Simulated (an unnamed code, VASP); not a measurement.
**K in VASP and in the unnamed code**

Contents of INCAR:

```
SYSTEM = K
ALGO = Normal ; EDIFF = 1E-6
ENCUT = 520 ; GGA = PS
ISIF = 2 ; ISMEAR = -1
LASPH = .TRUE. ; LCHARG = .FALSE.
LREAL = .FALSE. ; LWAVE = .FALSE.
NBANDS = 16 ; NELM = 60
PREC = Accurate ; SIGMA = 0.1
```

The input KPOINTS:

```
k-points
0
G
  9 9 5
  0 0 0
```

The input POSCAR:

```
K
1.0
    4.7161955309      0.0000000000      0.0000000000
   -2.3580977654      4.0843451389      0.0000000000
    0.0000000000      0.0000000000      7.7015473019
K
2
Direct
    0.3333333333      0.6666666667      0.2500000000
    0.6666666667      0.3333333333      0.7500000000
```

Input for the unnamed code:

```yaml
crystal:
  lattice:
    - [4.7161955309, 0.0, 0.0]
    - [-2.3580977654, 4.0843451389, 0.0]
    - [0.0, 0.0, 7.7015473019]
  atoms:
    - { symbol: K, position: [0.3333333333, 0.6666666667, 0.25] }
    - { symbol: K, position: [0.6666666667, 0.3333333333, 0.75] }
hamiltonian:
  xc: pbesol
  pseudopotentials:
    kind: paw
    paw:
      K: "pseudopotentials/K.paw"
basis:
  ecutwfc: 420
  fft_grid_basis: typed
kpoints:
  mp_grid: { grid: [9, 9, 5], shift: [0, 0, 0] }
magnetization:
  spin_polarized: false
scf:
  occupations: { method: fermi_dirac, width: 0.1 }
  lower_state_search: "off"
output:
  stress: true
```

Alike in both runs: task single point; functional PBEsol; k mesh 9 × 9 × 5; occupations fermi-dirac, width 0.1 eV; no spin polarisation.

```csv
,VASP,unnamed code
version,VASP 6.6.1,unnamed code
potentials or method,"VASP PAW PBE potentials, release 64 (K_sv)","plane waves (420 eV) with PAW, scalar-relativistic"
plane-wave cutoff (eV),520,420
valence electrons in the cell,18,18
```

|  | VASP | unnamed code | unnamed code less VASP |
| --- | --- | --- | --- |
| pressure (GPa) | -0.1 | -0.1 | +0.01 |

VASP's potentials were made for PBE, not for PBEsol, and the unnamed code warns of the same on its side.

Run times:

- unnamed code: 1.8 s of wall time on 2 threads of an Arm Neoverse V1.

Each run was timed once on a shared host, so it is rough. A run may also have computed things that aren't shown. The unnamed code was a development build.
